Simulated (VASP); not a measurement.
Runs of VASP 6.6.1 on Zr. The structure is that of space group P6_3/mmc (No. 194), or close to it. The cells are those of the table. 

| cell | gap on the mesh (eV) | pressure (GPa) |
| --- | --- | --- |
| a = 3.106, b = 3.106, c = 5.040 Å, angles 90.0, 90.0, 120.0°, 2 atoms | none | 7.1 |
| a = 3.161, b = 3.161, c = 5.091 Å, angles 90.0, 90.0, 120.0°, 2 atoms | none | (b) |
| a = 3.184, b = 3.184, c = 5.118 Å, angles 90.0, 90.0, 120.0°, 2 atoms | none | 0.1 |
| a = 3.076, b = 3.076, c = 5.015 Å, angles 90.0, 90.0, 120.0°, 2 atoms | none | 10.1 |
| a = 3.173, b = 3.173, c = 5.104 Å, angles 90.0, 90.0, 120.0°, 2 atoms | none | (a) |
| a = 3.138, b = 3.138, c = 5.068 Å, angles 90.0, 90.0, 120.0°, 2 atoms | none | 4.1 |

Alike in all rows: task single point; level PBEsol; potentials or basis VASP PAW PBE potentials, release 64 (Zr_sv); no spin polarisation; k mesh 18 × 18 × 10; cutoff (eV) 520; smearing fermi-dirac 0.08 eV.

**Question.** Estimate the missing entries.

**Answer.** (a) 1.0; (b) 2.1.

Caveats: the PAW data sets were made with another functional, which shifts forces and pressure a little; the cell stands under pressure (at least some runs).

A k mesh can miss the band edges, and the runs leave out spin-orbit coupling on Zr.

A gap of «none» marks levels without a gap at the run's occupations.

Cost: 6 timed runs behind this (PBEsol single point; inputs of 2 atoms) took 2 to 2.9 min of wall time each (median 2.2 min), on one MPI rank of virtual AMD Turin. Launch command: `mpirun -np 1 vasp_std > vasp.out`. The hosts were shared with other jobs, which can slow a run.
